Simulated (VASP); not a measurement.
**NaCl: single point with PBE**

The system is NaCl.

```
Cl Na
1.0
     3.50219    0.00000    0.00000
     0.00000    3.50219    0.00000
     0.00000    0.00000    3.50219
Cl Na
1 1
Direct
  0.50000 0.50000 0.50000
  0.00000 0.00000 0.00000
```

- Program: VASP 6.6.1
- Task: single point
- Functional: PBE
- Potentials or basis: VASP PAW PBE potentials, release 64 (Cl, Na_pv)
- Cutoff: 500 eV
- k mesh: 8 × 8 × 8
- Occupations: gaussian, width 0.027 eV
- Spin: no spin polarisation

* Pressure: 0.0 GPa
* Band gap on the k mesh: 3.98 eV (least direct gap 4.47 eV)

Levels at points of the mesh, in eV from the valence-band top:
```
           k point  band 4  band 5  band 6  band 7  band 8  band 9  band 10  band 11
(0.00, 0.00, 0.00)  -13.38   -0.49   -0.49   -0.49    3.98    8.58     8.58    15.69
(0.50, 0.00, 0.00)  -13.02   -2.94   -0.26   -0.26    6.92    8.56    10.51    11.84
(0.50, 0.50, 0.00)  -12.75   -2.26   -2.26    0.00    5.54    9.88    11.03    11.03
(0.50, 0.50, 0.50)  -12.48   -1.84   -1.84   -1.84    7.12    7.12     7.12    11.65
```

Wall time 14 s on 1 thread of AMD EPYC 7R13 Processor (Zen 3), with other jobs on the host, peak memory 0.12 GiB.

A k mesh can miss the band edges.
